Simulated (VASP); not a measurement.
# NiO (Fm-3m) in VASP: a series of runs

The runs below take NiO through single point, with PBE.

All numbers are computed with VASP 6.6.1; they aren't measurements. Logs are shortened: lines on timing, memory, paths and dates and some standing lists are left out, and cuts for length are marked.

### Step 1. The cell of the first run

The structure is cubic, space group Fm-3m (No. 225). Conventional cell: a = 4.103 Å, b = 4.103 Å, c = 4.103 Å, α = 90.00°, β = 90.00°, γ = 90.00°. Ni (site symmetry m-3m) has 6 O at 2.05 Å within 2.7 Å. Within 2.7 Å of O (site symmetry m-3m) lie 6 Ni at 2.05 Å.

### Step 2. Single point, PBE (volume scaled by 0.960)

File INCAR:

```
SYSTEM = NiO
PREC     = Accurate       ! precision mode
ENCUT    = 520            ! plane-wave cutoff, eV
EDIFF    = 1E-7           ! SCF threshold, eV
ISMEAR   = 0              ! smearing method
SIGMA    = 0.05           ! smearing width, eV
LREAL    = .FALSE.        ! projectors in reciprocal space
LASPH    = .TRUE.         ! aspherical terms in the spheres
NELM     = 100            ! most SCF steps
ALGO     = Normal         ! electronic algorithm
ISIF     = 2              ! what is computed and relaxed
LWAVE    = .FALSE.        ! write WAVECAR
LCHARG   = .TRUE.         ! write CHGCAR
GGA      = PE             ! functional
LELF     = .TRUE.         ! ELF
LVHAR    = .TRUE.       
NBANDS   = 15             ! bands
```

File KPOINTS:

```
Automatic mesh
0
G
  14 14 14
  0 0 0
```

File POSCAR:

```
NiO
1.0
    1.4506443566      0.8375299098      2.3688792794
   -1.4506443566      0.8375299098      2.3688792794
    0.0000000000     -1.6750598196      2.3688792794
Ni O
1 1
Direct
    1.0000000000      0.0000000000      0.0000000000
    0.5000000000      0.5000000000      0.5000000000
```

Potentials or basis: VASP PAW PBE potentials, release 64 (Ni, O).

The run is started by

```console
cat potpaw_PBE.64/Ni/POTCAR potpaw_PBE.64/O/POTCAR > POTCAR
mpirun -np 1 vasp_std > vasp.out
```

OUTCAR:

```text
SYSTEM = NiO
   PREC = Accurate
   ENCUT = 520
   EDIFF = 1E-7
   ISMEAR = 0
   LREAL = .FALSE.
   LASPH = .TRUE.
   NELM = 100
   ISIF = 2
   GGA = PE

 ion  position               nearest neighbor table
   1  0.000  0.000  0.000-   2 2.05   2 2.05   2 2.05   2 2.05   2 2.05   2 2.05
   2  0.500  0.500  0.500-   1 2.05   1 2.05   1 2.05   1 2.05   1 2.05   1 2.05

  LATTYP: Found a face centered cubic cell.
 ALAT       =     4.1030267948

  Lattice vectors:

 A1 = (   1.4506443566,   0.8375299098,   2.3688792794)
 A2 = (  -1.4506443566,   0.8375299098,   2.3688792794)
 A3 = (   0.0000000000,  -1.6750598196,   2.3688792794)

Analysis of symmetry for initial positions (statically):
=====================================================================
 Subroutine PRICEL returns:
 Original cell was already a primitive cell.

 Routine SETGRP: Setting up the symmetry group for a
 face centered cubic supercell.

 Subroutine GETGRP returns: Found 48 space group operations
 (whereof 48 operations were pure point group operations)
 out of a pool of 48 trial point group operations.

The static configuration has the point symmetry O_h .

Analysis of symmetry for dynamics (positions and initial velocities):
=====================================================================
 Subroutine PRICEL returns:
 Original cell was already a primitive cell.

 Routine SETGRP: Setting up the symmetry group for a
 face centered cubic supercell.

 Subroutine GETGRP returns: Found 48 space group operations
 (whereof 48 operations were pure point group operations)
 out of a pool of 48 trial point group operations.

The dynamic configuration has the point symmetry O_h .

 Subroutine INISYM returns: Found 48 space group operations
 (whereof 48 operations are pure point group operations),
 and found     1 'primitive' translations

----------------------------------------------------------------------------------------

                                     Primitive cell

  volume of cell :      17.2685

  direct lattice vectors                    reciprocal lattice vectors
     1.450644357  0.837529910  2.368879279     0.344674418  0.198997868  0.140713516
    -1.450644357  0.837529910  2.368879279    -0.344674418  0.198997868  0.140713516
     0.000000000 -1.675059820  2.368879279     0.000000000 -0.397995737  0.140713516

  length of vectors
     2.901278070  2.901278070  2.901278070     0.422138484  0.422138484  0.422138484

  position of ions in fractional coordinates (direct lattice)
     0.000000000  0.000000000  0.000000000
     0.500000000  0.500000000  0.500000000

  ion indices of the primitive-cell ions
   primitive index   ion index
                 1           1
                 2           2

----------------------------------------------------------------------------------------

 KPOINTS: Automatic mesh

Automatic generation of k-mesh.
 Grid dimensions read from file:
 generate k-points for:   14   14   14

 Generating k-lattice:

  Cartesian coordinates                     Fractional coordinates (reciprocal lattice)
     0.024619601  0.014214133  0.010050965     0.071428571  0.000000000  0.000000000
    -0.024619601  0.014214133  0.010050965     0.000000000  0.071428571  0.000000000
     0.000000000 -0.028428267  0.010050965     0.000000000  0.000000000  0.071428571

  Length of vectors
     0.030152749  0.030152749  0.030152749

  Shift w.r.t. Gamma in fractional coordinates (k-lattice)
     0.000000000  0.000000000  0.000000000

 Subroutine IBZKPT returns following result:
 ===========================================

 Found    104 irreducible k-points:

 Following reciprocal coordinates:
            Coordinates               Weight
  0.000000  0.000000  0.000000      1.000000
  0.071429 -0.000000  0.000000      8.000000
  0.142857 -0.000000  0.000000      8.000000
  0.214286 -0.000000  0.000000      8.000000
  0.285714 -0.000000  0.000000      8.000000
  0.357143  0.000000  0.000000      8.000000
[... 16 lines left out ...]
  0.214286  0.142857 -0.000000     24.000000
  0.285714  0.142857  0.000000     24.000000
 [... further k-points ...]
   k-points           NKPTS =    104   k-points in BZ     NKDIM =    104   number of bands    NBANDS=     15
   number of dos      NEDOS =    301   number of ions     NIONS =      2
   total plane-waves  NPLWV =  13824
   dimension x,y,z NGX =    24 NGY =   24 NGZ =   24
   dimension x,y,z NGXF=    48 NGYF=   48 NGZF=   48
   ions per type =               1   1
   NGX,Y,Z   is equivalent  to a cutoff of  13.75, 13.75, 13.75 a.u.
   NGXF,Y,Z  is equivalent  to a cutoff of  27.50, 27.50, 27.50 a.u.
 SYSTEM =  NiO
   PREC   = accura    normal or accurate (medium, high low for compatibility)
   ISTART =      0    job   : 0-new  1-cont  2-samecut
   ICHARG =      2    charge: 1-file 2-atom 10-const
   ISPIN  =      1    spin polarized calculation?
   LNONCOLLINEAR =      F non collinear calculations
   LSORBIT =      F    spin-orbit coupling
   LASPH  =      T    aspherical Exc in radial PAW
   ENCUT  =  520.0 eV  38.22 Ry    6.18 a.u.   5.39  5.39  5.39*2*pi/ulx,y,z
   NELM   =    100;   NELMIN=  2; NELMDL= -5     # of ELM steps
   EDIFF  = 0.1E-06   stopping-criterion for ELM
   LREAL  =      F    real-space projection
   EDIFFG = 0.1E-05   stopping-criterion for IOM
   NSW    =      0    number of steps for IOM
   IBRION =     -1    ionic relax: 0-MD 1-quasi-New 2-CG
   NFREE  =      0    steps in history (QN), initial steepest desc. (CG)
   ISIF   =      2    stress and relaxation
   ISYM   =      2    0-nonsym 1-usesym 2-fastsym
   POTIM  = 0.5000    time-step for ionic-motion
   TEBEG  =    0.0;   TEEND  =   0.0 temperature during run
   PSTRESS=    0.0 pullay stress
   NELECT =      16.0000    total number of electrons
   NUPDOWN=      -1.0000    fix difference up-down
   EMIN   =  10.00;   EMAX   =-10.00  energy-range for DOS
   EFERMI =   0.00;   METHOD = LEGACY
   ISMEAR =     0;   SIGMA  =   0.05  broadening in eV -4-tet -1-fermi 0-gaus
   EFERMI_NEDOS =   21; number of points for ismear=-14 and -15
   IALGO  =     38    algorithm
   IMIX   =      4    mixing-type and parameters
     AMIX     =   0.40;   BMIX     =  1.00
     AMIX_MAG =   1.60;   BMIX_MAG =  1.00
  volume/ion in A,a.u.               =       8.63        58.27
  Fermi-wavevector in a.u.,A,eV,Ry     =   1.595988  3.015980 34.656465  2.547178
  Thomas-Fermi vector in A             =   2.693821
   LORBIT       =      0    0 simple, 1 ext, 2 COOP (PROOUT), +10 PAW based schemes
   GGA     = PE    functional components
   LHFCALC =     F    Hartree Fock is set to
   AEXX    =    0.0000 exact exchange contribution
   IVDW    =     0    specifies the selected vdW correction
   LEPSILON=     F    determine dielectric tensor
   LRPA    =     F    only Hartree local field effects (RPA)
 non-spin polarized calculation
 Gauss-broadening in eV      SIGMA  =   0.05
  energy-cutoff  :      520.00
  volume of cell :       17.27
 maximum number of plane-waves:       487
 NGX is ok and might be reduce to    24
   NGX = 11   NGY = 11   NGZ = 11

 number of electron      15.9999983 magnetization

 Free energy of the ion-electron system (eV)
  ---------------------------------------------------
  ext. energy  EPLUGINS =         0.00000000
  ---------------------------------------------------
  free energy    TOTEN  =       -11.35851165 eV

  energy without entropy =      -11.35536410  energy(sigma->0) =      -11.35693787

 E-fermi :   8.6582     XC(G=0): -13.0012

 val. band max:        8.6482972923   @ k =  -0.4286   0.2857   0.0714
 cond. band min:       8.6665067257   @ k =  -0.3571   0.2857   0.1429
 fundamental gap:      0.0182094335
 Fermi energy:         8.6581793359

 k-point     1 :       0.0000    0.0000    0.0000
  band No.  band energies     occupation
      1     -12.2830      2.00000
      2       5.3518      2.00000
      3       5.3518      2.00000
      4       5.3518      2.00000
      5       6.6495      2.00000
      6       6.6496      2.00000
      7       6.6496      2.00000
      8       7.0141      2.00000
      9       7.0141      2.00000
     10      10.6152      0.00000
     11      26.6839      0.00000
     12      28.1873      0.00000
     13      28.1873      0.00000
     14      28.1875      0.00000
     15      32.2067      0.00000

 k-point     2 :       0.0714   -0.0000    0.0000
  band No.  band energies     occupation
      1     -12.2202      2.00000
      2       4.8674      2.00000
      3       5.0625      2.00000
      4       5.0625      2.00000
      5       6.7119      2.00000
      6       6.7119      2.00000
      7       6.7938      2.00000
      8       7.3076      2.00000
      9       7.3076      2.00000
     10      10.9747      0.00000
     11      25.5068      0.00000
     12      28.0306      0.00000
     13      28.0308      0.00000
     14      28.8584      0.00000
     15      31.6166      0.00000

 k-point     3 :       0.1429   -0.0000    0.0000
  band No.  band energies     occupation
      1     -12.0386      2.00000
      2       3.8612      2.00000
      3       4.5174      2.00000
      4       4.5174      2.00000
      5       6.8374      2.00000
      6       6.8375      2.00000
      7       7.0000      2.00000
      8       7.9170      2.00000
      9       7.9170      2.00000
     10      11.8311      0.00000
     11      23.7266      0.00000
     12      27.3770      0.00000
     13      27.3771      0.00000
     14      29.3977      0.00000
     15      31.1125      0.00000
[... 343 lines left out ...]
 k-point    23 :       0.2143    0.1429   -0.0000
  band No.  band energies     occupation
      1     -11.7732      2.00000
      2       2.6732      2.00000
      3       4.3500      2.00000
      4       4.4468      2.00000
      5       6.4498      2.00000
      6       7.1624      2.00000
      7       7.4646      2.00000
      8       7.6552      2.00000
      9       8.3813      2.00000
     10      13.2041      0.00000
     11      23.0642      0.00000
     12      24.9440      0.00000
     13      26.1906      0.00000
     14      27.1130      0.00000
     15      33.3429      0.00000

 k-point    24 :       0.2857    0.1429    0.0000
  band No.  band energies     occupation
      1     -11.5054      2.00000
      2       2.0040      2.00000
      3       3.7479      2.00000
      4       4.0142      2.00000
      5       6.5996      2.00000
      6       7.3202      2.00000
      7       7.6008      2.00000
      8       8.1316      2.00000
      9       8.8672      0.00000
     10      14.0749      0.00000
     11      21.6268      0.00000
     12      23.6762      0.00000
     13      25.5494      0.00000
     14      27.9588      0.00000
     15      33.6839      0.00000

 [... further k-points ...]
[... 5 lines left out ...]
  --------------------------------------------------------------------------------------
  -------------------------------------------------------------------------------------
  Total        1.0136044      1.0136044      1.0135932      0.0000000      0.0000000      0.0000000
  in kB       94.0423780     94.0423780     94.0413431      0.0000000      0.0000000      0.0000000
  external PRESSURE =      94.0420330 kB  Pullay stress =       0.0000000 kB

 VOLUME and BASIS-vectors are now :
 -----------------------------------------------------------------------------
  energy-cutoff  :      520.00
  volume of cell :       17.27
      direct lattice vectors                 reciprocal lattice vectors
     1.450644357  0.837529910  2.368879279     0.344674418  0.198997868  0.140713516
    -1.450644357  0.837529910  2.368879279    -0.344674418  0.198997868  0.140713516
     0.000000000 -1.675059820  2.368879279     0.000000000 -0.397995737  0.140713516

 POSITION                                       TOTAL-FORCE (eV/Angst)
 -----------------------------------------------------------------------------------
      0.00000      0.00000      0.00000         0.000000      0.000000      0.000000
      0.00000      0.00000      3.55332        -0.000000     -0.000000     -0.000000
 -----------------------------------------------------------------------------------
    total drift:                               -0.000000      0.000000     -0.000000

  FREE ENERGIE OF THE ION-ELECTRON SYSTEM (eV)
  ---------------------------------------------------
  free  energy   TOTEN  =       -11.3585116526 eV

  energy  without entropy=      -11.3553640957  energy(sigma->0) =      -11.35693787
```

Run time: 31 s. Hardware: 1 thread of AMD EPYC 7R43 (Zen 3), shared host; peak memory 0.12 GiB.

Results:

* Free energy: -11.3585 eV
* Pressure: 9.4 GPa
* Band gap on the k mesh: zero (band 8 reaches 10.07 eV, above the bottom of band 9 at 7.01 eV)

Caveat: the cell differs from its parent crystal (volume scaled by 0.960); the run has no spin polarisation; semilocal functionals often make such compounds metallic where correlation or magnetic order opens a gap, which also shifts bond lengths.

### Step 3. Single point, PBE (volume scaled by 0.980)

File INCAR:

```
PREC = Accurate
ENCUT = 520
EDIFF = 1E-6
ISMEAR = 0
SIGMA = 0.05
LREAL = F
LASPH = T
NELM = 60
ALGO = Normal
ISIF = 2
LWAVE = F
LCHARG = F
GGA = PE
NBANDS = 15
```

File KPOINTS:

```
Automatic mesh
0
Gamma
  14 14 14
```

File POSCAR:

```
NiO
1.0
    1.4606491166      0.8433061606      2.3852168942
   -1.4606491166      0.8433061606      2.3852168942
    0.0000000000     -1.6866123213      2.3852168942
Ni O
1 1
Direct
    1.0000000000      0.0000000000      0.0000000000
    0.5000000000      0.5000000000      0.5000000000
```

Potentials or basis: VASP PAW PBE potentials, release 64 (Ni, O).

The run is started by

```console
cat potpaw_PBE.64/Ni/POTCAR potpaw_PBE.64/O/POTCAR > POTCAR
mpirun -np 1 vasp_std > vasp.out
```

Run time: 24 s. Hardware: 1 thread of AMD EPYC 7R43 (Zen 3), shared host; peak memory 0.12 GiB.

Results (log left out):

```
Free energy            : -11.3745 eV
Pressure               : 4.5 GPa
Band gap on the k mesh : zero (band 8 reaches 9.71 eV, above the bottom of band 9 at 6.75 eV)
```

Levels at points of the mesh, in eV from the Fermi level:
```csv
k point,band 5,band 6,band 7,band 8,band 9,band 10,band 11,band 12
"(0.00, 0.00, 0.00)",-1.93,-1.93,-1.93,-1.58,-1.58,1.85,17.98,19.38
"(0.50, 0.00, 0.00)",-1.06,-1.06,-0.67,1.38,1.38,5.76,10.41,14.44
"(0.50, 0.50, 0.00)",-2.97,-1.17,-0.78,-0.78,-0.59,6.66,10.80,12.64
```

Caveat: the cell differs from its parent crystal (volume scaled by 0.980); the run has no spin polarisation; semilocal functionals often make such compounds metallic where correlation or magnetic order opens a gap, which also shifts bond lengths. Spin polarisation is off, so any magnetic state and its effect on volume and gap are missing.

### Step 4. Single point, PBE

This run uses another cell than the first one, of 8.99 Å³/atom, 1.042 times its volume.

File INCAR:

```
SYSTEM = NiO
  PREC = Accurate
  ENCUT = 520
  EDIFF = 1E-6
  ISMEAR = 0
  SIGMA = 0.05
  LREAL = .FALSE.
  LASPH = .TRUE.
  NELM = 100
  ALGO = Normal
  ISIF = 2
  LWAVE = .FALSE.
  LCHARG = .TRUE.
  GGA = PE
  LELF = .TRUE.
  LVHAR = .TRUE.
  NBANDS = 15
```

File KPOINTS:

```
regular mesh
0
G
  14 14 14
  0 0 0
```

File POSCAR:

```
NiO
1.0
    1.4705186667      0.8490043481      2.4013337135
   -1.4705186667      0.8490043481      2.4013337135
    0.0000000000     -1.6980086962      2.4013337135
Ni O
1 1
Direct
    1.0000000000      0.0000000000      0.0000000000
    0.5000000000      0.5000000000      0.5000000000
```

Potentials or basis: VASP PAW PBE potentials, release 64 (Ni, O).

The run is started by

```console
cat potpaw_PBE.64/Ni/POTCAR potpaw_PBE.64/O/POTCAR > POTCAR
mpirun -np 1 vasp_std > vasp.out
```

OUTCAR:

```text
SYSTEM = NiO
   PREC = Accurate
   ENCUT = 520
   EDIFF = 1E-6
   ISMEAR = 0
   LREAL = .FALSE.
   LASPH = .TRUE.
   NELM = 100
   ISIF = 2
   GGA = PE

 ion  position               nearest neighbor table
   1  0.000  0.000  0.000-   2 2.08   2 2.08   2 2.08   2 2.08   2 2.08   2 2.08
   2  0.500  0.500  0.500-   1 2.08   1 2.08   1 2.08   1 2.08   1 2.08   1 2.08

  LATTYP: Found a face centered cubic cell.
 ALAT       =     4.1592396266

  Lattice vectors:

 A1 = (   1.4705186667,   0.8490043481,   2.4013337135)
 A2 = (  -1.4705186667,   0.8490043481,   2.4013337135)
 A3 = (   0.0000000000,  -1.6980086962,   2.4013337135)
[... 610 lines left out ...]
     12      22.7347      0.00000
     13      24.5762      0.00000
     14      26.9421      0.00000
     15      32.5797      0.00000

 [... further k-points ...]
[... 5 lines left out ...]
  --------------------------------------------------------------------------------------
  -------------------------------------------------------------------------------------
  Total        0.0230921      0.0230921      0.0230918     -0.0000000      0.0000000      0.0000000
  in kB        2.0567855      2.0567855      2.0567629     -0.0000000      0.0000000      0.0000000
  external PRESSURE =       2.0567780 kB  Pullay stress =       0.0000000 kB

 VOLUME and BASIS-vectors are now :
 -----------------------------------------------------------------------------
  energy-cutoff  :      520.00
  volume of cell :       17.99
      direct lattice vectors                 reciprocal lattice vectors
     1.470518667  0.849004348  2.401333714     0.340016085  0.196308378  0.138811749
    -1.470518667  0.849004348  2.401333714    -0.340016085  0.196308378  0.138811749
     0.000000000 -1.698008696  2.401333714     0.000000000 -0.392616756  0.138811749

 POSITION                                       TOTAL-FORCE (eV/Angst)
 -----------------------------------------------------------------------------------
      0.00000      0.00000      0.00000         0.000000     -0.000000     -0.000000
      0.00000      0.00000      3.60200        -0.000000      0.000000      0.000000
 -----------------------------------------------------------------------------------
    total drift:                               -0.000000      0.000000     -0.000000

  FREE ENERGIE OF THE ION-ELECTRON SYSTEM (eV)
  ---------------------------------------------------
  free  energy   TOTEN  =       -11.3801010574 eV

  energy  without entropy=      -11.3769474422  energy(sigma->0) =      -11.37852425
```

Run time: 26 s. Hardware: 1 thread of AMD EPYC 7R43 (Zen 3), shared host; peak memory 0.12 GiB.

Results:

```
Free energy            : -11.3801 eV
Pressure               : 0.2 GPa
Band gap on the k mesh : zero (band 8 reaches 9.36 eV, above the bottom of band 9 at 6.49 eV)
```

Caveat: the run has no spin polarisation; semilocal functionals often make such compounds metallic where correlation or magnetic order opens a gap, which also shifts bond lengths. Spin polarisation is off, so any magnetic state and its effect on volume and gap are missing.

### Step 5. Overview

| cell | gap on the mesh (eV) | pressure (GPa) |
| --- | --- | --- |
| a = 2.901 Å, angles 60.0°, 2 atoms | none | 9.4 |
| a = 2.921 Å, angles 60.0°, 2 atoms | none | 4.5 |
| a = 2.941 Å, angles 60.0°, 2 atoms | none | 0.2 |

Alike in all rows: task single point; level PBE; potentials or basis VASP PAW PBE potentials, release 64 (Ni, O); no spin polarisation; k mesh 14 × 14 × 14; cutoff (eV) 520; smearing gaussian 0.05 eV.

Caveats: the run has no spin polarisation; semilocal functionals often make such compounds metallic where correlation or magnetic order opens a gap, which also shifts bond lengths.

Total energies depend on the potentials used, so only differences within one code and one set of settings carry meaning.
